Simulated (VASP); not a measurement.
Set up this calculation in VASP 6.6.1, as the native input.

| Item | Value |
| --- | --- |
| Task | single point |
| Functional | PBE |
| Potentials or basis | VASP PAW PBE potentials, release 64 (Zn, F) |
| Cutoff | 520 eV |
| k mesh | 6 × 6 × 6 |
| Occupations | gaussian, width 0.02 eV |
| Spin | no spin polarisation |
| Dipole correction | no |
| Further INCAR settings | ALGO = Normal; EDIFF = 1e-06; NBANDS = 35 |

The structure of ZnF2 lies in POSCAR:

```
ZnF2
1.0
    0.0000000000      4.4278991169      4.4278991169
    4.4278991169      0.0000000000      4.4278991169
    4.4278991169      4.4278991169      0.0000000000
Zn F
2 4
Direct
    0.7500000000      0.7500000000      0.7500000000
    0.5000000000      0.5000000000      0.5000000000
    0.6250000000      0.6250000000      0.6250000000
    0.6250000000      0.6250000000      0.1250000000
    0.6250000000      0.1250000000      0.6250000000
    0.1250000000      0.6250000000      0.6250000000
```

The cell was built from a structure type or drawn by symmetry, and may not be a known phase.

The input as run:

INCAR

```
  PREC = Accurate
  ENCUT = 520
  EDIFF = 1E-6
  ISMEAR = 0
  SIGMA = 0.02
  LREAL = False
  LASPH = True
  NELM = 100
  ALGO = Normal
  ISIF = 2
  LWAVE = False
  LCHARG = False
  GGA = PE
  NBANDS = 35
```

KPOINTS

```
Automatic mesh
0
Gamma
  6 6 6
```

Potentials or basis: VASP PAW PBE potentials, release 64 (Zn, F).

The run is started by

```sh
$ cat potpaw_PBE.64/Zn/POTCAR potpaw_PBE.64/F/POTCAR > POTCAR
$ mpirun -np 1 vasp_std > vasp.out
```

It gave:

| Quantity | Value |
| --- | --- |
| Pressure | 0.3 GPa |
| Band gap on the k mesh | 4.25 eV |

It took 2.4 min on 1 thread of Intel(R) Xeon(R) Platinum 8488C (Sapphire Rapids), on a shared host, peak memory 0.34 GiB.
